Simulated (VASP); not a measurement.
Input of a VASP 6.6.1 run:

Contents of INCAR:

```
ALGO = Normal
EDIFF = 1E-6
ENCUT = 500
GGA = PE
GGA_COMPAT = False
ISIF = 2
ISMEAR = 0
LASPH = True
LCHARG = False
LREAL = False
LWAVE = False
NBANDS = 26
NELM = 120
PREC = Accurate
SIGMA = 0.05
```

Contents of KPOINTS:

```
k-points
0
Gamma
  6 6 4
```

File POSCAR:

```
CdS
1.0
    4.1500000000      0.0000000000      0.0000000000
   -2.0750000000      3.5940100000      0.0000000000
    0.0000000000      0.0000000000      6.7370000000
Cd S
2 2
Direct
    0.3333333333      0.6666666667      0.0000000000
    0.6666666667      0.3333333333      0.5000000000
    0.3333333333      0.6666666667      0.3750000000
    0.6666666667      0.3333333333      0.8750000000
```

Potentials or basis: VASP PAW PBE potentials, release 64 (Cd, S).

Launch:

```bash
$ cat potpaw_PBE.64/Cd/POTCAR potpaw_PBE.64/S/POTCAR > POTCAR
$ mpirun -np 1 vasp_std > vasp.out
```

(1) Predict the pressure.

(2) Predict the band gap on the k mesh.

(3) Predict the largest force.

## Answers

(1) 2.4 GPa.

(2) 1.20 eV.

(3) 0.069 eV/Å.

Timing: the PBE single point behind this (4 atoms in its input) needed 84 s (wall time) on one MPI rank of Intel Xeon 8481C. The host was shared with other jobs, which can slow a run.
